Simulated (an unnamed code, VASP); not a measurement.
## SnO2: VASP beside the unnamed code

The input INCAR:

```
ALGO = Normal
EDIFF = 1E-6
ENCUT = 520
GGA = PE
ISIF = 2
ISMEAR = 0
LASPH = True
LCHARG = False
LREAL = False
LWAVE = False
NBANDS = 35
NELM = 60
PREC = Accurate
SIGMA = 0.05
```

File KPOINTS:

```
k-points
0
Gamma
  6 6 8
```

File POSCAR:

```
SnO2
1.0
    4.9639256357      0.0000000000      0.0000000000
    0.0000000000      4.9639396849      0.0000000000
    0.0000000000      0.0000000000      3.0627421172
Sn O
2 4
Direct
    0.5000000000      0.5000000000      0.5000000000
    0.0000000000      0.0000000000      0.0000000000
    0.2699560347      0.2700139271      0.0000000000
    0.7699560347      0.2299860729      0.5000000000
    0.2300439653      0.7700139271      0.5000000000
    0.7300439653      0.7299860729      0.0000000000
```

Input for the unnamed code:

```yaml
crystal:
  lattice:
    - [4.9639256357, 0.0, 0.0]
    - [0.0, 4.9639396849, 0.0]
    - [0.0, 0.0, 3.0627421172]
  atoms:
    - { symbol: Sn, position: [0.5, 0.5, 0.5] }
    - { symbol: Sn, position: [0.0, 0.0, 0.0] }
    - { symbol: O, position: [0.2699560347, 0.2700139271, 0.0] }
    - { symbol: O, position: [0.7699560347, 0.2299860729, 0.5] }
    - { symbol: O, position: [0.2300439653, 0.7700139271, 0.5] }
    - { symbol: O, position: [0.7300439653, 0.7299860729, 0.0] }
basis:
  ecutwfc: 520.0
kpoints:
  mp_grid: { grid: [6, 6, 8] }
hamiltonian:
  xc: pbe
  pseudopotentials: { kind: paw, paw: { folder: soft_1 } }
scf:
  occupations: { method: gaussian, width: 0.05 }
output:
  forces: true
  stress: true
  eigenvalues: true
  write_density: true
  write_potential: true
  elf: true
  volumetric_format: npy
```

Alike in both runs: task single point; functional PBE; k mesh 6 × 6 × 8; occupations gaussian, width 0.05 eV; no spin polarisation.

|  | VASP | unnamed code |
| --- | --- | --- |
| version | VASP 6.6.1 | unnamed code |
| potentials or method | VASP PAW PBE potentials, release 64 (Sn_d, O) | scalar-relativistic, plane waves, PAW |
| plane-wave cutoff (eV) | 520 | 520 |
| valence electrons in the cell | 52 | 52 |

|  | VASP | unnamed code | unnamed code less VASP |
| --- | --- | --- | --- |
| gap on the k mesh at the Fermi level (eV) | 0.11 | 0.11 | -0.001 |
| least direct gap on the mesh (eV) | 0.51 | 0.49 | -0.016 |
| pressure (GPa) | 6.3 | 5.9 | -0.48 |
| traceless stress, the component that is largest in VASP (GPa) | 6.12 | 6.34 | +0.220 |
| rms of the force components (eV/Å) | 1.878 | 1.857 | -0.0208 |

Atom by atom the forces differ by 0.021 eV/Å (rms over components).

How long it took:

|  | VASP | unnamed code |
| --- | --- | --- |
| wall time | not given | 3.3 s |
| run on | 1 core | 2 threads |
| processor | AMD EPYC 9R45 (Zen 5) | AMD EPYC 9R45 (Zen 5) |
| launch command | `mpirun -np 1 vasp_std > vasp.out` | `dft run input.yaml --threads 2 --pin off --max-ram 4096MiB --backend cpu --events-out ev --progress --plain --runs-dir out` |

Each time is that of a single run on a host shared with other jobs, which can slow it. A run may also have computed things that aren't shown. The unnamed code was a development build.
